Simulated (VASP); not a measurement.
# LiNbO3 (R-3c) in VASP: notebook

The runs below take LiNbO3 through single point, with PBE.

All numbers are computed with VASP 6.6.1; they aren't measurements. Logs are shortened: lines on timing, memory, paths and dates and some standing lists are left out, and cuts for length are marked.

**1. The cell of the first run**

The structure is trigonal, space group R-3c (No. 167). The conventional cell has a = 5.223 Å, b = 5.223 Å, c = 13.795 Å, α = 90.00°, β = 90.00°, γ = 120.00°. Li (site symmetry 32) has 3 O at 1.99 Å within 2.6 Å. Within 2.6 Å of Nb (site symmetry -3) lie 6 O at 2.00 Å. O (site symmetry 2) has 1 Li at 1.99 Å and 2 Nb at 2.00 Å within 2.6 Å.

**2. Single point, PBE**

INCAR

```
SYSTEM = LiNbO3
  PREC = Accurate
  ENCUT = 520
  EDIFF = 1E-7
  ISMEAR = 0
  SIGMA = 0.02
  LREAL = .FALSE.
  LASPH = .TRUE.
  NELM = 80
  ALGO = Normal
  ISIF = 2
  LWAVE = .FALSE.
  LCHARG = .FALSE.
  GGA = PE
  NBANDS = 45
```

KPOINTS

```
Automatic mesh
0
G
  6 6 6
  0 0 0
```

POSCAR

```
LiNbO3
1.0
    2.6115006909      1.5077506269      4.5982845444
   -2.6115006909      1.5077506269      4.5982845444
    0.0000000000     -3.0155012537      4.5982845444
Li Nb O
2 2 6
Direct
    0.2500000000      0.2500000000      0.2500000000
    0.7500000000      0.7500000000      0.7500000000
    0.5000000000      0.5000000000      0.5000000000
    0.0000000000      0.0000000000      0.0000000000
    0.1303704225      0.3696295775      0.7500000000
    0.3696295775      0.7500000000      0.1303704225
    0.8696295775      0.6303704225      0.2500000000
    0.2500000000      0.8696295775      0.6303704225
    0.6303704225      0.2500000000      0.8696295775
    0.7500000000      0.1303704225      0.3696295775
```

Potentials or basis: VASP PAW PBE potentials, release 64 (Li_sv, Nb_sv, O).

The run is started by

```bash
cat potpaw_PBE.64/Li_sv/POTCAR potpaw_PBE.64/Nb_sv/POTCAR potpaw_PBE.64/O/POTCAR > POTCAR
mpirun -np 1 vasp_std > vasp.out
```

OUTCAR:

```text
SYSTEM = LiNbO3
   PREC = Accurate
   ENCUT = 520
   EDIFF = 1E-7
   ISMEAR = 0
   LREAL = .FALSE.
   LASPH = .TRUE.
   NELM = 80
   ISIF = 2
   GGA = PE

 ion  position               nearest neighbor table
   1  0.250  0.250  0.250-   8 1.99   9 1.99   7 1.99
   2  0.750  0.750  0.750-   6 1.99  10 1.99   5 1.99
   3  0.500  0.500  0.500-   6 2.00   9 2.00   7 2.00   5 2.00   8 2.00  10 2.00
   4  0.000  0.000  0.000-   8 2.00  10 2.00   5 2.00   7 2.00   9 2.00   6 2.00
   5  0.130  0.370  0.750-   2 1.99   3 2.00   4 2.00
   6  0.370  0.750  0.130-   2 1.99   3 2.00   4 2.00
   7  0.870  0.630  0.250-   1 1.99   3 2.00   4 2.00
   8  0.250  0.870  0.630-   1 1.99   4 2.00   3 2.00
   9  0.630  0.250  0.870-   1 1.99   3 2.00   4 2.00
  10  0.750  0.130  0.370-   2 1.99   4 2.00   3 2.00

  LATTYP: Found a trigonal (rhomboedric) cell.
 ALAT       =     5.4988606604
 COS(alpha) =     0.5489082795

  Lattice vectors:

 A1 = (   2.6115006909,   1.5077506269,   4.5982845444)
 A2 = (  -2.6115006909,   1.5077506269,   4.5982845444)
 A3 = (   0.0000000000,  -3.0155012537,   4.5982845444)

Analysis of symmetry for initial positions (statically):
=====================================================================
 Subroutine PRICEL returns:
 Original cell was already a primitive cell.

 Routine SETGRP: Setting up the symmetry group for a
 trigonal (rhombohedral) supercell.

 Subroutine GETGRP returns: Found 12 space group operations
 (whereof  6 operations were pure point group operations)
 out of a pool of 12 trial point group operations.

The static configuration has the point symmetry S_6 .
 The point group associated with its full space group is D_3d.

Analysis of symmetry for dynamics (positions and initial velocities):
=====================================================================
 Subroutine PRICEL returns:
 Original cell was already a primitive cell.

 Routine SETGRP: Setting up the symmetry group for a
 trigonal (rhombohedral) supercell.

 Subroutine GETGRP returns: Found 12 space group operations
 (whereof  6 operations were pure point group operations)
 out of a pool of 12 trial point group operations.

The dynamic configuration has the point symmetry S_6 .
 The point group associated with its full space group is D_3d.

 Subroutine INISYM returns: Found 12 space group operations
 (whereof  6 operations are pure point group operations),
 and found     1 'primitive' translations

----------------------------------------------------------------------------------------

                                     Primitive cell

  volume of cell :     108.6342

  direct lattice vectors                    reciprocal lattice vectors
     2.611500691  1.507750627  4.598284544     0.191460796  0.110539942  0.072490802
    -2.611500691  1.507750627  4.598284544    -0.191460796  0.110539942  0.072490802
     0.000000000 -3.015501254  4.598284544     0.000000000 -0.221079884  0.072490802

  length of vectors
     5.498860660  5.498860660  5.498860660     0.232661194  0.232661194  0.232661194

  position of ions in fractional coordinates (direct lattice)
     0.250000000  0.250000000  0.250000000
     0.750000000  0.750000000  0.750000000
     0.500000000  0.500000000  0.500000000
     0.000000000  0.000000000  0.000000000
     0.130370423  0.369629577  0.750000000
     0.369629577  0.750000000  0.130370423
     0.869629577  0.630370423  0.250000000
     0.250000000  0.869629577  0.630370423
     0.630370423  0.250000000  0.869629577
     0.750000000  0.130370423  0.369629577

  ion indices of the primitive-cell ions
   primitive index   ion index
                 1           1
                 2           2
                 3           3
                 4           4
                 5           5
                 6           6
                 7           7
                 8           8
                 9           9
                10          10

----------------------------------------------------------------------------------------

 KPOINTS: Automatic mesh

Automatic generation of k-mesh.
 Grid dimensions read from file:
 generate k-points for:    6    6    6

 Generating k-lattice:

  Cartesian coordinates                     Fractional coordinates (reciprocal lattice)
     0.031910133  0.018423324  0.012081800     0.166666667  0.000000000  0.000000000
    -0.031910133  0.018423324  0.012081800     0.000000000  0.166666667  0.000000000
     0.000000000 -0.036846647  0.012081800     0.000000000  0.000000000  0.166666667

  Length of vectors
     0.038776866  0.038776866  0.038776866

  Shift w.r.t. Gamma in fractional coordinates (k-lattice)
     0.000000000  0.000000000  0.000000000

 Subroutine IBZKPT returns following result:
 ===========================================

 Found     32 irreducible k-points:

 Following reciprocal coordinates:
            Coordinates               Weight
  0.000000  0.000000  0.000000      1.000000
  0.166667  0.000000 -0.000000      6.000000
  0.333333 -0.000000  0.000000      6.000000
  0.500000 -0.000000  0.000000      3.000000
  0.166667  0.166667 -0.000000      6.000000
  0.333333  0.166667 -0.000000     12.000000
[... 16 lines left out ...]
  0.500000  0.500000  0.166667      6.000000
 -0.333333  0.500000  0.166667     12.000000
 [... further k-points ...]
   k-points           NKPTS =     32   k-points in BZ     NKDIM =     32   number of bands    NBANDS=     45
   number of dos      NEDOS =    301   number of ions     NIONS =     10
   total plane-waves  NPLWV =  74088
   dimension x,y,z NGX =    42 NGY =   42 NGZ =   42
   dimension x,y,z NGXF=    84 NGYF=   84 NGZF=   84
   ions per type =               2   2   6
   NGX,Y,Z   is equivalent  to a cutoff of  12.70, 12.70, 12.70 a.u.
   NGXF,Y,Z  is equivalent  to a cutoff of  25.40, 25.40, 25.40 a.u.
 SYSTEM =  LiNbO3
   PREC   = accura    normal or accurate (medium, high low for compatibility)
   ISTART =      0    job   : 0-new  1-cont  2-samecut
   ICHARG =      2    charge: 1-file 2-atom 10-const
   ISPIN  =      1    spin polarized calculation?
   LNONCOLLINEAR =      F non collinear calculations
   LSORBIT =      F    spin-orbit coupling
   LASPH  =      T    aspherical Exc in radial PAW
   ENCUT  =  520.0 eV  38.22 Ry    6.18 a.u.  10.22 10.22 10.22*2*pi/ulx,y,z
   NELM   =     80;   NELMIN=  2; NELMDL= -5     # of ELM steps
   EDIFF  = 0.1E-06   stopping-criterion for ELM
   LREAL  =      F    real-space projection
   EDIFFG = 0.1E-05   stopping-criterion for IOM
   NSW    =      0    number of steps for IOM
   IBRION =     -1    ionic relax: 0-MD 1-quasi-New 2-CG
   NFREE  =      0    steps in history (QN), initial steepest desc. (CG)
   ISIF   =      2    stress and relaxation
   ISYM   =      2    0-nonsym 1-usesym 2-fastsym
   POTIM  = 0.5000    time-step for ionic-motion
   TEBEG  =    0.0;   TEEND  =   0.0 temperature during run
   PSTRESS=    0.0 pullay stress
   NELECT =      68.0000    total number of electrons
   NUPDOWN=      -1.0000    fix difference up-down
   EMIN   =  10.00;   EMAX   =-10.00  energy-range for DOS
   EFERMI =   0.00;   METHOD = LEGACY
   ISMEAR =     0;   SIGMA  =   0.02  broadening in eV -4-tet -1-fermi 0-gaus
   EFERMI_NEDOS =   21; number of points for ismear=-14 and -15
   IALGO  =     38    algorithm
   IMIX   =      4    mixing-type and parameters
     AMIX     =   0.40;   BMIX     =  1.00
     AMIX_MAG =   1.60;   BMIX_MAG =  1.00
  volume/ion in A,a.u.               =      10.86        73.31
  Fermi-wavevector in a.u.,A,eV,Ry     =   1.400411  2.646393 26.683083  1.961151
  Thomas-Fermi vector in A             =   2.523374
   LORBIT       =      0    0 simple, 1 ext, 2 COOP (PROOUT), +10 PAW based schemes
   GGA     = PE    functional components
   LHFCALC =     F    Hartree Fock is set to
   AEXX    =    0.0000 exact exchange contribution
   IVDW    =     0    specifies the selected vdW correction
   LEPSILON=     F    determine dielectric tensor
   LRPA    =     F    only Hartree local field effects (RPA)
 non-spin polarized calculation
 Gauss-broadening in eV      SIGMA  =   0.02
  energy-cutoff  :      520.00
  volume of cell :      108.63
 maximum number of plane-waves:      2952
 NGX is ok and might be reduce to    42

 number of electron      68.0000002 magnetization

 Free energy of the ion-electron system (eV)
  ---------------------------------------------------
  ext. energy  EPLUGINS =         0.00000000
  ---------------------------------------------------
  free energy    TOTEN  =       -79.74626650 eV

  energy without entropy =      -79.74626650  energy(sigma->0) =      -79.74626650

 E-fermi :   3.6421     XC(G=0): -10.6876

 val. band max:        3.5453428446   @ k =  -0.1667   0.1667   0.0000
 cond. band min:       6.0359714969   @ k =   0.5000   0.5000   0.0000
 fundamental gap:      2.4906286523
 Fermi energy:         3.6420685963

 k-point     1 :       0.0000    0.0000    0.0000
  band No.  band energies     occupation
      1     -50.9931      2.00000
      2     -50.9791      2.00000
      3     -39.3906      2.00000
      4     -39.3890      2.00000
      5     -27.1974      2.00000
      6     -27.1974      2.00000
[... 37 lines left out ...]
     44      14.5372      0.00000
     45      14.6873      0.00000

 k-point     2 :       0.1667    0.0000   -0.0000
  band No.  band energies     occupation
      1     -50.9922      2.00000
      2     -50.9800      2.00000
      3     -39.3906      2.00000
      4     -39.3891      2.00000
      5     -27.1877      2.00000
      6     -27.1872      2.00000
[... 37 lines left out ...]
     44      13.9370      0.00000
     45      14.0082      0.00000

 k-point     3 :       0.3333   -0.0000    0.0000
  band No.  band energies     occupation
      1     -50.9896      2.00000
      2     -50.9826      2.00000
      3     -39.3903      2.00000
      4     -39.3894      2.00000
      5     -27.1605      2.00000
      6     -27.1590      2.00000
[... 37 lines left out ...]
     44      13.1770      0.00000
     45      13.3601      0.00000

 k-point     4 :       0.5000   -0.0000    0.0000
  band No.  band energies     occupation
      1     -50.9861      2.00000
      2     -50.9861      2.00000
      3     -39.3899      2.00000
      4     -39.3899      2.00000
      5     -27.1218      2.00000
      6     -27.1218      2.00000
[... 901 lines left out ...]
     44      13.0109      0.00000
     45      13.5602      0.00000

 k-point    23 :       0.5000    0.5000    0.1667
  band No.  band energies     occupation
      1     -50.9881      2.00000
      2     -50.9840      2.00000
      3     -39.3901      2.00000
      4     -39.3896      2.00000
      5     -27.1971      2.00000
      6     -27.1944      2.00000
[... 37 lines left out ...]
     44      13.2133      0.00000
     45      13.5082      0.00000

 k-point    24 :      -0.3333    0.5000    0.1667
  band No.  band energies     occupation
      1     -50.9872      2.00000
      2     -50.9849      2.00000
      3     -39.3900      2.00000
      4     -39.3897      2.00000
      5     -27.2074      2.00000
      6     -27.2035      2.00000
[... 37 lines left out ...]
     44      13.2953      0.00000
     45      13.5899      0.00000

 [... further k-points ...]

------------------------ aborting loop because EDIFF is reached ----------------------------------------

  FORCE on cell =-STRESS in cart. coord.  units (eV):
  Direction    XX          YY          ZZ          XY          YZ          ZX
  --------------------------------------------------------------------------------------
  -------------------------------------------------------------------------------------
  Total       -0.2164242     -0.2164242     -0.2613065      0.0000000     -0.0000000     -0.0000000
  in kB       -3.1919024     -3.1919024     -3.8538429      0.0000000     -0.0000000     -0.0000000
  external PRESSURE =      -3.4125492 kB  Pullay stress =       0.0000000 kB

 VOLUME and BASIS-vectors are now :
 -----------------------------------------------------------------------------
  energy-cutoff  :      520.00
  volume of cell :      108.63
      direct lattice vectors                 reciprocal lattice vectors
     2.611500691  1.507750627  4.598284544     0.191460796  0.110539942  0.072490802
    -2.611500691  1.507750627  4.598284544    -0.191460796  0.110539942  0.072490802
     0.000000000 -3.015501254  4.598284544     0.000000000 -0.221079884  0.072490802

 POSITION                                       TOTAL-FORCE (eV/Angst)
 -----------------------------------------------------------------------------------
      0.00000      0.00000      3.44871         0.000000     -0.000000     -0.000000
      0.00000      0.00000     10.34614         0.000000     -0.000000     -0.000000
      0.00000      0.00000      6.89743         0.000000     -0.000000     -0.000000
      0.00000      0.00000      0.00000         0.000000     -0.000000     -0.000000
     -0.62483     -1.50775      5.74786         0.019098     -0.000000      0.000000
     -0.99334      1.29499      5.74786        -0.009549     -0.016539     -0.000000
      0.62483      1.50775      8.04700        -0.019098     -0.000000      0.000000
     -1.61816     -0.21276      8.04700         0.009549     -0.016539     -0.000000
      0.99334     -1.29499      8.04700         0.009549      0.016539     -0.000000
      1.61816      0.21276      5.74786        -0.009549      0.016539     -0.000000
 -----------------------------------------------------------------------------------
    total drift:                                0.000000      0.000000      0.000000

  FREE ENERGIE OF THE ION-ELECTRON SYSTEM (eV)
  ---------------------------------------------------
  free  energy   TOTEN  =       -79.7462664954 eV

  energy  without entropy=      -79.7462664954  energy(sigma->0) =      -79.74626650
```

It took 5.5 min on 1 thread of Intel Xeon Platinum 8259CL at 2.50GHz (Skylake/Cascade Lake), shared host; peak memory 0.32 GiB.

Results:

```yaml
Free_energy: -79.7463 eV
Largest_force: 0.019 eV/Å
Band_gap_on_the_k_mesh: 2.49 eV (least direct gap 2.61 eV)
```

Forces on the atoms (eV/Å):
```
Li   0.000  0.000  0.000
Li   0.000  0.000  0.000
Nb   0.000  0.000  0.000
Nb   0.000  0.000  0.000
O    0.019  0.000  0.000
O   -0.010 -0.017  0.000
O   -0.019  0.000  0.000
O    0.010 -0.017  0.000
O    0.010  0.017  0.000
O   -0.010  0.017  0.000
```

Levels at points of the mesh, in eV from the valence-band top:
| k point | band 31 | band 32 | band 33 | band 34 | band 35 | band 36 | band 37 | band 38 |
| --- | --- | --- | --- | --- | --- | --- | --- | --- |
| (0.00, 0.00, 0.00) | -0.25 | -0.20 | -0.20 | -0.08 | 2.54 | 2.54 | 2.71 | 4.61 |
| (0.50, 0.00, 0.00) | -0.28 | -0.28 | -0.23 | -0.23 | 4.08 | 4.08 | 4.12 | 4.12 |
| (0.50, 0.50, 0.00) | -0.98 | -0.42 | -0.31 | -0.26 | 2.49 | 3.57 | 3.92 | 4.30 |
| (0.50, 0.50, 0.50) | -0.30 | -0.30 | -0.30 | -0.30 | 4.13 | 4.13 | 4.39 | 4.39 |

Caveat: the cutoff is under 1.25 times the usual one of these potentials, so pressure, stress and relaxed cells hold a basis-set (Pulay) error. A k mesh can miss the band edges.

**3. Single point, PBE**

INCAR

```
SYSTEM = LiNbO3
ALGO = Normal ; EDIFF = 1E-6
ENCUT = 520 ; GGA = PE
ISIF = 2 ; ISMEAR = 0
LASPH = .TRUE. ; LCHARG = .TRUE.
LELF = .TRUE. ; LREAL = Auto
LVHAR = .TRUE. ; LWAVE = .FALSE.
NBANDS = 162 ; NELM = 60
PREC = Accurate ; SIGMA = 0.01
```

KPOINTS

```
Automatic mesh
0
Gamma
  2 2 2
  0.5 0.5 0.5
```

POSCAR

```
LiNbO3
1.0
   -5.2230013818     -3.0155012537      4.5982845444
    5.2230013818     -3.0155012537      4.5982845444
    0.0000000000      6.0310025075      4.5982845444
Li Nb O
8 8 24
Direct
    0.2500000000      0.2500000000      0.2500000000
    0.7500000000      0.7500000000      0.2500000000
    0.7500000000      0.2500000000      0.7500000000
    0.2500000000      0.7500000000      0.7500000000
    0.7500000000      0.7500000000      0.7500000000
    0.2500000000      0.2500000000      0.7500000000
    0.2500000000      0.7500000000      0.2500000000
    0.7500000000      0.2500000000      0.2500000000
    0.5000000000      0.5000000000      0.5000000000
    0.0000000000      0.0000000000      0.5000000000
    0.0000000000      0.5000000000      0.0000000000
    0.5000000000      0.0000000000      0.0000000000
    0.0000000000      0.5000000000      0.5000000000
    0.5000000000      0.0000000000      0.5000000000
    0.5000000000      0.5000000000      0.0000000000
    0.0000000000      0.0000000000      0.0000000000
    0.5598147887      0.4401852113      0.2500000000
    0.0598147887      0.9401852113      0.2500000000
    0.0598147887      0.4401852113      0.7500000000
    0.5598147887      0.9401852113      0.7500000000
    0.4401852113      0.2500000000      0.5598147887
    0.9401852113      0.7500000000      0.5598147887
    0.9401852113      0.2500000000      0.0598147887
    0.4401852113      0.7500000000      0.0598147887
    0.4401852113      0.5598147887      0.7500000000
    0.9401852113      0.0598147887      0.7500000000
    0.9401852113      0.5598147887      0.2500000000
    0.4401852113      0.0598147887      0.2500000000
    0.7500000000      0.4401852113      0.5598147887
    0.2500000000      0.9401852113      0.5598147887
    0.2500000000      0.4401852113      0.0598147887
    0.7500000000      0.9401852113      0.0598147887
    0.5598147887      0.7500000000      0.4401852113
    0.0598147887      0.2500000000      0.4401852113
    0.0598147887      0.7500000000      0.9401852113
    0.5598147887      0.2500000000      0.9401852113
    0.2500000000      0.5598147887      0.4401852113
    0.7500000000      0.0598147887      0.4401852113
    0.7500000000      0.5598147887      0.9401852113
    0.2500000000      0.0598147887      0.9401852113
```

Potentials or basis: VASP PAW PBE potentials, release 64 (Li_sv, Nb_sv, O).

The run is started by

```bash
cat potpaw_PBE.64/Li_sv/POTCAR potpaw_PBE.64/Nb_sv/POTCAR potpaw_PBE.64/O/POTCAR > POTCAR
mpirun -np 1 vasp_std > vasp.out
```

Run time: 6 min. Hardware: 1 thread of Intel Xeon Platinum 8259CL at 2.50GHz (Skylake/Cascade Lake), shared host; peak memory 0.46 GiB.

The run converged. Its results:

| Property | Result |
| --- | --- |
| Free energy | -319.1443 eV |
| Largest force | 0.022 eV/Å |
| Band gap on the k mesh | 3.13 eV |

Forces on the atoms (eV/Å):
```
Li   0.000  0.000  0.000
Li   0.000  0.000  0.000
Li   0.000  0.000  0.000
Li   0.000  0.000  0.000
Li   0.000  0.000  0.000
Li   0.000  0.000  0.000
Li   0.000  0.000  0.000
Li   0.000  0.000  0.000
Nb   0.000  0.000  0.000
Nb   0.000  0.000  0.000
Nb   0.000  0.000  0.000
Nb   0.000  0.000  0.000
Nb   0.000  0.000  0.000
Nb   0.000  0.000  0.000
Nb   0.000  0.000  0.000
Nb   0.000  0.000  0.000
O    0.022  0.000  0.000
O    0.022  0.000  0.000
O    0.022  0.000  0.000
O    0.022  0.000  0.000
O   -0.011 -0.019  0.000
O   -0.011 -0.019  0.000
O   -0.011 -0.019  0.000
O   -0.011 -0.019  0.000
O   -0.022  0.000  0.000
O   -0.022  0.000  0.000
O   -0.022  0.000  0.000
O   -0.022  0.000  0.000
O    0.011 -0.019  0.000
O    0.011 -0.019  0.000
O    0.011 -0.019  0.000
O    0.011 -0.019  0.000
O    0.011  0.019  0.000
O    0.011  0.019  0.000
O    0.011  0.019  0.000
O    0.011  0.019  0.000
O   -0.011  0.019  0.000
O   -0.011  0.019  0.000
O   -0.011  0.019  0.000
O   -0.011  0.019  0.000
```

Levels at points of the mesh, in eV from the valence-band top:
| k point | band 134 | band 135 | band 136 | band 137 | band 138 | band 139 |
| --- | --- | --- | --- | --- | --- | --- |
| (0.25, 0.25, 0.25) | -0.10 | -0.01 | -0.01 | 3.28 | 3.28 | 3.28 |

Caveat: the cutoff is under 1.25 times the usual one of these potentials, so pressure, stress and relaxed cells hold a basis-set (Pulay) error; a shifted mesh leaves out Γ, where band edges can lie.
